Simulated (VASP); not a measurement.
# AlAs (F-43m) in VASP: notebook, part 2 of 2

VASP 6.6.1. The steps go on from the part before.

### 4 Vibrations by perturbation theory, LDA

File INCAR:

```
SYSTEM = AlAs
PREC = Accurate
ENCUT = 510
EDIFF = 1E-8
ISMEAR = 0
SIGMA = 0.01
LREAL = .FALSE.
LASPH = .TRUE.
NELM = 120
ALGO = Normal
ISIF = 2
LWAVE = .FALSE.
LCHARG = .TRUE.
GGA = CA
NBANDS = 16
IBRION = 8
NSW = 1
LEPSILON = .TRUE.
GGA_COMPAT = .FALSE.
```

File KPOINTS:

```
regular mesh
0
G
  6 6 6
  0 0 0
```

File POSCAR:

```
AlAs
1.0
    0.0000000000      2.8304000000      2.8304000000
    2.8304000000      0.0000000000      2.8304000000
    2.8304000000      2.8304000000      0.0000000000
As Al
1 1
Direct
    0.7500000000      0.7500000000      0.7500000000
    0.0000000000      0.0000000000      0.0000000000
```

Potentials or basis: VASP PAW LDA potentials, release 64 (As_d, Al).

Started as:

```
$ cat potpaw_LDA.64/As_d/POTCAR potpaw_LDA.64/Al/POTCAR > POTCAR
$ mpirun -np 1 vasp_std > vasp.out
```

OUTCAR:

```text
SYSTEM = AlAs
   PREC = Accurate
   ENCUT = 510
   EDIFF = 1E-8
   ISMEAR = 0
   LREAL = .FALSE.
   LASPH = .TRUE.
   NELM = 120
   ISIF = 2
   GGA = CA
   IBRION = 8
   NSW = 1
   LEPSILON = .TRUE.

 ion  position               nearest neighbor table
   1  0.750  0.750  0.750-   2 2.45   2 2.45   2 2.45   2 2.45
   2  0.000  0.000  0.000-   1 2.45   1 2.45   1 2.45   1 2.45

  LATTYP: Found a face centered cubic cell.
 ALAT       =     5.6608000000

  Lattice vectors:

 A1 = (   0.0000000000,   2.8304000000,   2.8304000000)
 A2 = (   2.8304000000,   0.0000000000,   2.8304000000)
 A3 = (   2.8304000000,   2.8304000000,   0.0000000000)

Analysis of symmetry for initial positions (statically):
=====================================================================
 Subroutine PRICEL returns:
 Original cell was already a primitive cell.

 Routine SETGRP: Setting up the symmetry group for a
 face centered cubic supercell.

 Subroutine GETGRP returns: Found 24 space group operations
 (whereof 24 operations were pure point group operations)
 out of a pool of 48 trial point group operations.

The static configuration has the point symmetry T_d .

Analysis of symmetry for dynamics (positions and initial velocities):
=====================================================================
 Subroutine PRICEL returns:
 Original cell was already a primitive cell.

 Routine SETGRP: Setting up the symmetry group for a
 face centered cubic supercell.
[... 552 lines left out ...]

 PIEZOELECTRIC TENSOR (including local field effects)  for field in x, y, z        (C/m^2)
          XX          YY          ZZ          XY          YZ          ZX
  --------------------------------------------------------------------------------
  x     0.00000    -0.00000     0.00000     0.00000     0.80519    -0.00000
  y     0.00000     0.00000    -0.00000     0.00000     0.00000     0.80519
  z    -0.00000    -0.00000     0.00000     0.80519     0.00000     0.00000

 BORN EFFECTIVE CHARGES (including local field effects) (in |e|, cummulative output)
 ---------------------------------------------------------------------------------
 ion    1
    1    -2.27662     0.00000     0.00000
    2     0.00000    -2.27662    -0.00000
    3    -0.00000     0.00000    -2.27662
 ion    2
    1     2.27662    -0.00000    -0.00000
    2    -0.00000     2.27662     0.00000
    3     0.00000    -0.00000     2.27662

 INTERNAL STRAIN TENSOR FOR ION    2 for displacements in x,y,z  (eV/Angst):
          X           Y           Z          XY          YZ          ZX
  --------------------------------------------------------------------------------
  x     0.00000     0.00000     0.00000     0.00000    -6.76193     0.00000
  y     0.00000     0.00000     0.00000     0.00000     0.00000    -6.76193
  z     0.00000     0.00000     0.00000    -6.76193     0.00000     0.00000

 SECOND DERIVATIVES (NOT SYMMETRIZED)
 ------------------------------------
               1X          1Y          1Z          2X          2Y          2Z
  1X    -9.156404    0.000000    0.000000    9.156404    0.000000    0.000000
  1Y     0.000000   -9.156404    0.000000    0.000000    9.156404    0.000000
  1Z     0.000000    0.000000   -9.156404    0.000000    0.000000    9.156404
  2X     9.058907    0.000000    0.000000   -9.058907    0.000000    0.000000
  2Y     0.000000    9.058907    0.000000    0.000000   -9.058907    0.000000
  2Z     0.000000    0.000000    9.058907    0.000000    0.000000   -9.058907

 Eigenvectors and eigenvalues of the dynamical matrix
 ----------------------------------------------------

   1 f  =   10.579558 THz    66.473325 2PiTHz  352.896075 cm-1    43.753517 meV
             X         Y         Z           dx          dy          dz
      4.245600  4.245600  4.245600    -0.516588    0.000000    0.000000
      0.000000  0.000000  0.000000     0.856234    0.000000    0.000000
[... 21 lines left out ...]
   6 f/i=    0.025047 THz     0.157376 2PiTHz    0.835484 cm-1     0.103587 meV
             X         Y         Z           dx          dy          dz
      4.245600  4.245600  4.245600     0.000000    0.000000    0.856234
      0.000000  0.000000  0.000000     0.000000    0.000000    0.516588

--------------------------------------------------------------------------------------------------------

 MACROSCOPIC STATIC DIELECTRIC TENSOR IONIC CONTRIBUTION
 ------------------------------------------------------
           2.270701    -0.000000     0.000000
          -0.000000     2.270701    -0.000000
           0.000000    -0.000000     2.270701
 ------------------------------------------------------

 ELASTIC MODULI CONTR FROM IONIC RELAXATION (kBar)
 Direction    XX          YY          ZZ          XY          YZ          ZX
 --------------------------------------------------------------------------------
 XX          -0.0000     -0.0000     -0.0000     -0.0000      0.0000      0.0000
 YY          -0.0000     -0.0000     -0.0000     -0.0000     -0.0000      0.0000
 ZZ          -0.0000     -0.0000     -0.0000      0.0000     -0.0000      0.0000
 XY          -0.0000     -0.0000      0.0000   -180.0710      0.0000      0.0000
 YZ           0.0000     -0.0000     -0.0000      0.0000   -180.0710      0.0000
 ZX           0.0000      0.0000      0.0000      0.0000      0.0000   -180.0710
 --------------------------------------------------------------------------------

 PIEZOELECTRIC TENSOR IONIC CONTR  for field in x, y, z        (C/m^2)
          XX          YY          ZZ          XY          YZ          ZX
  --------------------------------------------------------------------------------
  x     0.00000    -0.00000    -0.00000     0.00000    -0.60169     0.00000
  y     0.00000    -0.00000     0.00000    -0.00000     0.00000    -0.60169
  z    -0.00000    -0.00000    -0.00000    -0.60169    -0.00000     0.00000
```

OSZICAR:

```text
N       E                     dE             d eps       ncg     rms          rms(c)
DAV:   1     0.997090582191E+02    0.99709E+02   -0.79591E+03   600   0.433E+03
DAV:   2     0.240640180966E+01   -0.97303E+02   -0.92657E+02   560   0.669E+02
DAV:   3    -0.102793798438E+02   -0.12686E+02   -0.12610E+02   584   0.974E+01
[... 304 lines left out ...]
RMM:   5    -0.580955423247E-02    0.95340E-05   -0.14259E-05  3030   0.204E-02    0.185E-03
RMM:   6    -0.580481975167E-02    0.47345E-05   -0.20439E-06  3057   0.662E-03    0.807E-04
RMM:   7    -0.580349804095E-02    0.13217E-05   -0.89810E-07  3174   0.201E-03    0.271E-04
RMM:   8    -0.580348099065E-02    0.17050E-07   -0.43161E-07  3077   0.716E-04    0.762E-05
RMM:   9    -0.580345754311E-02    0.23448E-07   -0.24830E-08  3122   0.254E-04    0.170E-05
RMM:  10    -0.580346068284E-02   -0.31397E-08    0.17563E-08  3253   0.818E-05    0.134E-05
 Linear response finished
```

Run time: 5.5 min. Hardware: 1 thread of Intel Xeon Platinum 8375C at 2.90GHz (Ice Lake), shared host; peak memory 0.22 GiB.

What came out:

```
Electronic dielectric tensor (diagonal)                 : 11.47
Born charges (mean of the diagonal)                     : As -2.28; Al +2.28 e
Highest phonon frequency at Γ, LO-TO splitting left out : 353 cm⁻¹
```

Phonon frequencies in cm⁻¹ (negative: imaginary):
| q point | frequencies |
| --- | --- |
| (0.000, 0.000, 0.000) | -1 -1 -1 353 353 353 |

Electronic dielectric tensor:
```
11.47  0.00  0.00
 0.00 11.47  0.00
 0.00  0.00 11.47
```

Born effective charge tensors (e):
atom 1, As
```
-2.28  0.00  0.00
 0.00 -2.28  0.00
 0.00  0.00 -2.28
```
atom 2, Al
```
2.28 0.00 0.00
0.00 2.28 0.00
0.00 0.00 2.28
```

Caveat: the cell stands under pressure or tension, which shifts response properties.
